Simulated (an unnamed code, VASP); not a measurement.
**Two plane-wave programs on BaTe**

```
Ba Te
1.0
     4.26247    0.00000    0.00000
     0.00000    4.26247    0.00000
     0.00000    0.00000    3.92147
Ba Te
1 1
Cartesian
  0.0000 0.0000 0.0000
  2.1312 2.1312 1.9607
```

Change from the starting cell: strain +0.000 along x and y, -0.080 along z, atoms carried along.

Alike in both runs: task single point; functional PBEsol; k mesh 6 × 6 × 6; occupations gaussian, width 0.05 eV; no spin polarisation.

|  | VASP | unnamed code |
| --- | --- | --- |
| version | VASP 6.6.1 | unnamed code |
| potentials or method | VASP PAW PBE potentials, release 64 (Ba_sv, Te) | scalar-relativistic, plane waves, PAW |
| plane-wave cutoff (eV) | 520 | 420 |
| valence electrons in the cell | 16 | 26 |

|  | VASP | unnamed code | unnamed code less VASP |
| --- | --- | --- | --- |
| pressure (GPa) | 1.1 | 0.4 | -0.65 |
| traceless stress, the component that is largest in VASP (GPa) | 4.29 | 4.35 | +0.063 |

VASP's potentials were made for PBE, not for PBEsol. VASP's potentials hold 16 valence electrons a cell and the unnamed code's 26, so a difference there can come from the potentials and not from the codes.

Spin-orbit coupling is off throughout.
